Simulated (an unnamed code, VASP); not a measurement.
**One calculation of ScHO2, two programs**

```xyz
4
Lattice="1.6166 0.9333 4.5309 -1.6166 0.9333 4.5309 0.0000 -1.8667 4.5309" Properties=species:S:1:pos:R:3 pbc="T T T"
Sc    0.0000    0.0000    0.0000
H    -0.2121   -0.2121    6.9464
O     0.0000    0.0000    8.0157
O     0.0000    0.0000    5.5771
```

Alike in both runs: task single point; functional PBEsol; k mesh 9 × 9 × 9; occupations gaussian, width 0.05 eV; no spin polarisation.

```csv
,VASP,unnamed code
version,VASP 6.6.1,unnamed code
potentials or method,"VASP PAW PBE potentials, release 64 (Sc_sv, H, O)","scalar-relativistic, plane waves, PAW"
plane-wave cutoff (eV),520,420
valence electrons in the cell,24,24
```

|  | VASP | unnamed code | unnamed code less VASP |
| --- | --- | --- | --- |
| gap on the k mesh at the Fermi level (eV) | 3.83 | 3.86 | +0.022 |
| least direct gap on the mesh (eV) | 4.27 | 4.29 | +0.020 |
| pressure (GPa) | -4.6 | -5.3 | -0.69 |
| traceless stress, the component that is largest in VASP (GPa) | 2.12 | 2.18 | +0.067 |
| rms of the force components (eV/Å) | 0.658 | 0.673 | +0.0143 |

VASP's potentials were made for PBE, not for PBEsol. Atom by atom the forces differ by 0.034 eV/Å (rms over components). The functional is the same, so the differences come from potentials, cutoffs and numerics.
